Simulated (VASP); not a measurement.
# TiO2 (Pbcn) in VASP: single point with LDA

Aim: the single point of TiO2 with LDA.

Program: VASP 6.6.1. These are calculated values, not measurements. Logs are shortened: lines on timing, memory, paths and dates and some standing lists are left out, and cuts for length are marked.

## (1) The cell of the first run

The structure is orthorhombic, space group Pbcn (No. 60). The conventional cell has a = 4.438 Å, b = 5.344 Å, c = 4.770 Å, α = 90.00°, β = 90.00°, γ = 90.00°. Within 2.4 Å of Ti (site symmetry 2) lie 6 O at 1.83 to 2.02 Å. O (site symmetry 1) has 3 Ti at 1.83 to 2.02 Å within 2.4 Å.

## (2) Single point, LDA

The input, INCAR:

```
SYSTEM = TiO2
ALGO     = Normal         ! electronic algorithm
EDIFF    = 1E-6           ! SCF threshold, eV
ENCUT    = 1340           ! plane-wave cutoff, eV
GGA_COMPAT= .False.      
ISIF     = 2              ! what is computed and relaxed
ISMEAR   = 0              ! smearing method
LASPH    = .True.         ! aspherical terms in the spheres
LCHARG   = .False.        ! write CHGCAR
LREAL    = .False.        ! projectors in reciprocal space
LWAVE    = .False.        ! write WAVECAR
NBANDS   = 60             ! bands
NELM     = 120            ! most SCF steps
PREC     = Accurate       ! precision mode
SIGMA    = 0.02           ! smearing width, eV
```

The input, KPOINTS:

```
k-points
0
Gamma
  6 4 6
  0 0 0
```

The input, POSCAR:

```
TiO2
1.0
    4.4384449865      0.0000000000      0.0000000000
    0.0000000000      5.3439083755      0.0000000000
    0.0000000000      0.0000000000      4.7701660725
Ti O
4 8
Direct
    0.5000000000      0.6759843771      0.7500000000
    0.0000000000      0.8240156229      0.2500000000
    0.5000000000      0.3240156229      0.2500000000
    0.0000000000      0.1759843771      0.7500000000
    0.7312634993      0.6125271289      0.0792509790
    0.2312634993      0.8874728711      0.9207490210
    0.7687365007      0.8874728711      0.5792509790
    0.2687365007      0.6125271289      0.4207490210
    0.7312634993      0.3874728711      0.5792509790
    0.2312634993      0.1125271289      0.4207490210
    0.7687365007      0.1125271289      0.0792509790
    0.2687365007      0.3874728711      0.9207490210
```

Potentials or basis: VASP PAW LDA potentials, release 64 (Ti_sv, O_h).

Started as:

```sh
cat potpaw_LDA.64/Ti_sv/POTCAR potpaw_LDA.64/O_h/POTCAR > POTCAR
mpirun -np 1 vasp_std > vasp.out
```

OUTCAR:

```text
SYSTEM = TiO2
   EDIFF = 1E-6
   ENCUT = 1340
   ISIF = 2
   ISMEAR = 0
   LASPH = .True.
   LREAL = .False.
   NELM = 120
   PREC = Accurate

 ion  position               nearest neighbor table
   1  0.500  0.676  0.750-   6 1.83   7 1.83   5 1.91   8 1.91   9 2.02  12 2.02
   2  0.000  0.824  0.250-   5 1.83   8 1.83   7 1.91   6 1.91  10 2.02  11 2.02
   3  0.500  0.324  0.250-  10 1.83  11 1.83   9 1.91  12 1.91   5 2.02   8 2.02
   4  0.000  0.176  0.750-   9 1.83  12 1.83  11 1.91  10 1.91   6 2.02   7 2.02
   5  0.731  0.613  0.079-   2 1.83   1 1.91   3 2.02
   6  0.231  0.887  0.921-   1 1.83   2 1.91   4 2.02
   7  0.769  0.887  0.579-   1 1.83   2 1.91   4 2.02
   8  0.269  0.613  0.421-   2 1.83   1 1.91   3 2.02
   9  0.731  0.387  0.579-   4 1.83   3 1.91   1 2.02
  10  0.231  0.113  0.421-   3 1.83   4 1.91   2 2.02
  11  0.769  0.113  0.079-   3 1.83   4 1.91   2 2.02
  12  0.269  0.387  0.921-   4 1.83   3 1.91   1 2.02

  LATTYP: Found a simple orthorhombic cell.
 ALAT       =     4.4384449865
 B/A-ratio  =     1.0747381317
 C/A-ratio  =     1.2040046439

  Lattice vectors:

 A1 = (  -4.4384449865,   0.0000000000,   0.0000000000)
 A2 = (   0.0000000000,   0.0000000000,   4.7701660725)
 A3 = (   0.0000000000,   5.3439083755,   0.0000000000)

Analysis of symmetry for initial positions (statically):
=====================================================================
 Subroutine PRICEL returns:
 Original cell was already a primitive cell.

 Routine SETGRP: Setting up the symmetry group for a
 simple orthorhombic supercell.

 Subroutine GETGRP returns: Found  8 space group operations
 (whereof  2 operations were pure point group operations)
 out of a pool of  8 trial point group operations.

The static configuration has the point symmetry S_2 .
 The point group associated with its full space group is D_2h.

Analysis of symmetry for dynamics (positions and initial velocities):
=====================================================================
 Subroutine PRICEL returns:
 Original cell was already a primitive cell.

 Routine SETGRP: Setting up the symmetry group for a
 simple orthorhombic supercell.

 Subroutine GETGRP returns: Found  8 space group operations
 (whereof  2 operations were pure point group operations)
 out of a pool of  8 trial point group operations.

The dynamic configuration has the point symmetry S_2 .
 The point group associated with its full space group is D_2h.

 Subroutine INISYM returns: Found  8 space group operations
 (whereof  2 operations are pure point group operations),
 and found     1 'primitive' translations

----------------------------------------------------------------------------------------

                                     Primitive cell

  volume of cell :     113.1419

  direct lattice vectors                    reciprocal lattice vectors
     4.438444987  0.000000000  0.000000000     0.225304133  0.000000000  0.000000000
     0.000000000  5.343908375  0.000000000     0.000000000  0.187128957  0.000000000
     0.000000000  0.000000000  4.770166073     0.000000000  0.000000000  0.209636307

  length of vectors
     4.438444987  5.343908375  4.770166073     0.225304133  0.187128957  0.209636307

  position of ions in fractional coordinates (direct lattice)
     0.500000000  0.675984377  0.750000000
     0.000000000  0.824015623  0.250000000
     0.500000000  0.324015623  0.250000000
     0.000000000  0.175984377  0.750000000
     0.731263499  0.612527129  0.079250979
     0.231263499  0.887472871  0.920749021
     0.768736501  0.887472871  0.579250979
     0.268736501  0.612527129  0.420749021
     0.731263499  0.387472871  0.579250979
     0.231263499  0.112527129  0.420749021
     0.768736501  0.112527129  0.079250979
     0.268736501  0.387472871  0.920749021

  ion indices of the primitive-cell ions
   primitive index   ion index
                 1           1
                 2           2
                 3           3
                 4           4
                 5           5
                 6           6
                 7           7
                 8           8
                 9           9
                10          10
                11          11
                12          12

----------------------------------------------------------------------------------------

 KPOINTS: k-points

Automatic generation of k-mesh.
 Grid dimensions read from file:
 generate k-points for:    6    4    6

 Generating k-lattice:

  Cartesian coordinates                     Fractional coordinates (reciprocal lattice)
     0.037550689  0.000000000  0.000000000     0.166666667  0.000000000  0.000000000
     0.000000000  0.046782239  0.000000000     0.000000000  0.250000000  0.000000000
     0.000000000  0.000000000  0.034939385     0.000000000  0.000000000  0.166666667

  Length of vectors
     0.037550689  0.046782239  0.034939385

  Shift w.r.t. Gamma in fractional coordinates (k-lattice)
     0.000000000  0.000000000  0.000000000

 Subroutine IBZKPT returns following result:
 ===========================================

 Found     48 irreducible k-points:

 Following reciprocal coordinates:
            Coordinates               Weight
  0.000000  0.000000  0.000000      1.000000
  0.166667  0.000000  0.000000      2.000000
  0.333333  0.000000  0.000000      2.000000
  0.500000  0.000000  0.000000      1.000000
  0.000000  0.250000  0.000000      2.000000
  0.166667  0.250000  0.000000      4.000000
[... 16 lines left out ...]
  0.333333  0.500000  0.166667      4.000000
  0.500000  0.500000  0.166667      2.000000
 [... further k-points ...]
   k-points           NKPTS =     48   k-points in BZ     NKDIM =     48   number of bands    NBANDS=     60
   number of dos      NEDOS =    301   number of ions     NIONS =     12
   total plane-waves  NPLWV = 207360
   dimension x,y,z NGX =    54 NGY =   64 NGZ =   60
   dimension x,y,z NGXF=   108 NGYF=  128 NGZF=  120
   ions per type =               4   8
   NGX,Y,Z   is equivalent  to a cutoff of  20.23, 19.91, 20.91 a.u.
   NGXF,Y,Z  is equivalent  to a cutoff of  40.45, 39.82, 41.82 a.u.
 SYSTEM =  TiO2
   PREC   = accura    normal or accurate (medium, high low for compatibility)
   ISTART =      0    job   : 0-new  1-cont  2-samecut
   ICHARG =      2    charge: 1-file 2-atom 10-const
   ISPIN  =      1    spin polarized calculation?
   LNONCOLLINEAR =      F non collinear calculations
   LSORBIT =      F    spin-orbit coupling
   LASPH  =      T    aspherical Exc in radial PAW
   ENCUT  = 1340.0 eV  98.49 Ry    9.92 a.u.  13.25 15.95 14.24*2*pi/ulx,y,z
   NELM   =    120;   NELMIN=  2; NELMDL= -5     # of ELM steps
   EDIFF  = 0.1E-05   stopping-criterion for ELM
   LREAL  =      F    real-space projection
   EDIFFG = 0.1E-04   stopping-criterion for IOM
   NSW    =      0    number of steps for IOM
   IBRION =     -1    ionic relax: 0-MD 1-quasi-New 2-CG
   NFREE  =      0    steps in history (QN), initial steepest desc. (CG)
   ISIF   =      2    stress and relaxation
   ISYM   =      2    0-nonsym 1-usesym 2-fastsym
   POTIM  = 0.5000    time-step for ionic-motion
   TEBEG  =    0.0;   TEEND  =   0.0 temperature during run
   PSTRESS=    0.0 pullay stress
   NELECT =      96.0000    total number of electrons
   NUPDOWN=      -1.0000    fix difference up-down
   EMIN   =  10.00;   EMAX   =-10.00  energy-range for DOS
   EFERMI =   0.00;   METHOD = LEGACY
   ISMEAR =     0;   SIGMA  =   0.02  broadening in eV -4-tet -1-fermi 0-gaus
   EFERMI_NEDOS =   21; number of points for ismear=-14 and -15
   IALGO  =     38    algorithm
   IMIX   =      4    mixing-type and parameters
     AMIX     =   0.40;   BMIX     =  1.00
     AMIX_MAG =   1.60;   BMIX_MAG =  1.00
  volume/ion in A,a.u.               =       9.43        63.63
  Fermi-wavevector in a.u.,A,eV,Ry     =   1.549854  2.928799 32.681840  2.402047
  Thomas-Fermi vector in A             =   2.654601
   LORBIT       =      0    0 simple, 1 ext, 2 COOP (PROOUT), +10 PAW based schemes
   GGA     = CA    functional components
   LHFCALC =     F    Hartree Fock is set to
   AEXX    =    0.0000 exact exchange contribution
   IVDW    =     0    specifies the selected vdW correction
   LEPSILON=     F    determine dielectric tensor
   LRPA    =     F    only Hartree local field effects (RPA)
 non-spin polarized calculation
 Gauss-broadening in eV      SIGMA  =   0.02
  energy-cutoff  :     1340.00
  volume of cell :      113.14
 maximum number of plane-waves:     12642
 NGX is ok and might be reduce to    54

 number of electron      96.0000003 magnetization

 Free energy of the ion-electron system (eV)
  ---------------------------------------------------
  ext. energy  EPLUGINS =         0.00000000
  ---------------------------------------------------
  free energy    TOTEN  =      -117.50920539 eV

  energy without entropy =     -117.50920539  energy(sigma->0) =     -117.50920539

 E-fermi :   6.0312     XC(G=0): -12.5677

 val. band max:        5.7837370150   @ k =   0.0000   0.0000   0.0000
 cond. band min:       8.6126850395   @ k =   0.0000   0.0000   0.5000
 fundamental gap:      2.8289480245
 Fermi energy:         6.0311667626

 k-point     1 :       0.0000    0.0000    0.0000
  band No.  band energies     occupation
      1     -49.6096      2.00000
      2     -49.5728      2.00000
      3     -49.5621      2.00000
      4     -49.5533      2.00000
      5     -26.5951      2.00000
      6     -26.4745      2.00000
[... 52 lines left out ...]
     59      10.6554      0.00000
     60      10.9446      0.00000

 k-point     2 :       0.1667    0.0000    0.0000
  band No.  band energies     occupation
      1     -49.6071      2.00000
      2     -49.5753      2.00000
      3     -49.5615      2.00000
      4     -49.5539      2.00000
      5     -26.5793      2.00000
      6     -26.4672      2.00000
[... 1383 lines left out ...]
      4     -49.5601      2.00000
      5     -26.5231      2.00000
      6     -26.5231      2.00000
[... 52 lines left out ...]
     59      10.2506      0.00000
     60      10.2506      0.00000

 [... further k-points ...]

------------------------ aborting loop because EDIFF is reached ----------------------------------------

  FORCE on cell =-STRESS in cart. coord.  units (eV):
  Direction    XX          YY          ZZ          XY          YZ          ZX
  --------------------------------------------------------------------------------------
  -------------------------------------------------------------------------------------
  Total        9.3463992      9.2262931      9.3873775      0.0000000      0.0000000      0.0000000
  in kB      132.3523223    130.6515256    132.9326074      0.0000000      0.0000000      0.0000000
  external PRESSURE =     131.9788184 kB  Pullay stress =       0.0000000 kB

 VOLUME and BASIS-vectors are now :
 -----------------------------------------------------------------------------
  energy-cutoff  :     1340.00
  volume of cell :      113.14
      direct lattice vectors                 reciprocal lattice vectors
     4.438444987  0.000000000  0.000000000     0.225304133  0.000000000  0.000000000
     0.000000000  5.343908375  0.000000000     0.000000000  0.187128957  0.000000000
     0.000000000  0.000000000  4.770166073     0.000000000  0.000000000  0.209636307

 POSITION                                       TOTAL-FORCE (eV/Angst)
 -----------------------------------------------------------------------------------
      2.21922      3.61240      3.57762         0.000000     -0.058309     -0.000000
      0.00000      4.40346      1.19254         0.000000      0.058309     -0.000000
      2.21922      1.73151      1.19254         0.000000      0.058309     -0.000000
      0.00000      0.94044      3.57762         0.000000     -0.058309     -0.000000
      3.24567      3.27329      0.37804        -0.015286     -0.049127     -0.004504
      1.02645      4.74257      4.39213        -0.015286      0.049127      0.004504
      3.41199      4.74257      2.76312         0.015286      0.049127     -0.004504
      1.19277      3.27329      2.00704         0.015286     -0.049127      0.004504
      3.24567      2.07062      2.76312        -0.015286      0.049127     -0.004504
      1.02645      0.60133      2.00704        -0.015286     -0.049127      0.004504
      3.41199      0.60133      0.37804         0.015286     -0.049127     -0.004504
      1.19277      2.07062      4.39213         0.015286      0.049127      0.004504
 -----------------------------------------------------------------------------------
    total drift:                               -0.000000     -0.000000      0.000000

  FREE ENERGIE OF THE ION-ELECTRON SYSTEM (eV)
  ---------------------------------------------------
  free  energy   TOTEN  =      -117.5092053885 eV

  energy  without entropy=     -117.5092053885  energy(sigma->0) =     -117.50920539
```

Run time: 30 min. Hardware: 1 thread of Intel Xeon 6975P-C (Granite Rapids), shared host; peak memory 1 GiB.

What came out:

```
Free energy            : -117.5092 eV
Pressure               : 13.2 GPa
Largest force          : 0.058 eV/Å
Band gap on the k mesh : 2.83 eV (least direct gap 2.86 eV)
```

Forces in eV/Å, atoms in the order of the input:
```
Ti   0.000 -0.058  0.000
Ti   0.000  0.058  0.000
Ti   0.000  0.058  0.000
Ti   0.000 -0.058  0.000
O   -0.015 -0.049 -0.005
O   -0.015  0.049  0.005
O    0.015  0.049 -0.005
O    0.015 -0.049  0.005
O   -0.015  0.049 -0.005
O   -0.015 -0.049  0.005
O    0.015 -0.049 -0.005
O    0.015  0.049  0.005
```

Levels at points of the mesh, in eV from the valence-band top:
| k point | band 44 | band 45 | band 46 | band 47 | band 48 | band 49 | band 50 | band 51 | band 52 | band 53 |
| --- | --- | --- | --- | --- | --- | --- | --- | --- | --- | --- |
| (0.00, 0.00, 0.00) | -0.52 | -0.40 | -0.37 | -0.12 | 0.00 | 2.86 | 2.88 | 2.92 | 3.04 | 3.06 |
| (0.50, 0.00, 0.00) | -1.39 | -0.46 | -0.46 | -0.27 | -0.27 | 3.46 | 3.46 | 3.48 | 3.48 | 3.84 |
| (0.00, 0.50, 0.00) | -1.33 | -1.20 | -1.20 | -0.17 | -0.17 | 3.01 | 3.01 | 3.49 | 3.49 | 3.58 |
| (0.50, 0.50, 0.00) | -0.95 | -0.62 | -0.62 | -0.40 | -0.40 | 3.19 | 3.19 | 3.24 | 3.24 | 3.54 |
| (0.00, 0.00, 0.50) | -1.05 | -0.49 | -0.49 | -0.29 | -0.29 | 2.83 | 2.83 | 3.29 | 3.29 | 3.66 |
| (0.50, 0.00, 0.50) | -1.41 | -0.46 | -0.46 | -0.46 | -0.46 | 3.20 | 3.20 | 3.20 | 3.20 | 3.86 |
| (0.00, 0.50, 0.50) | -1.78 | -0.49 | -0.49 | -0.49 | -0.49 | 3.17 | 3.17 | 3.17 | 3.17 | 4.07 |
| (0.50, 0.50, 0.50) | -1.37 | -0.85 | -0.85 | -0.85 | -0.85 | 3.19 | 3.19 | 3.19 | 3.19 | 3.80 |

Caveat: the cell stands under pressure.
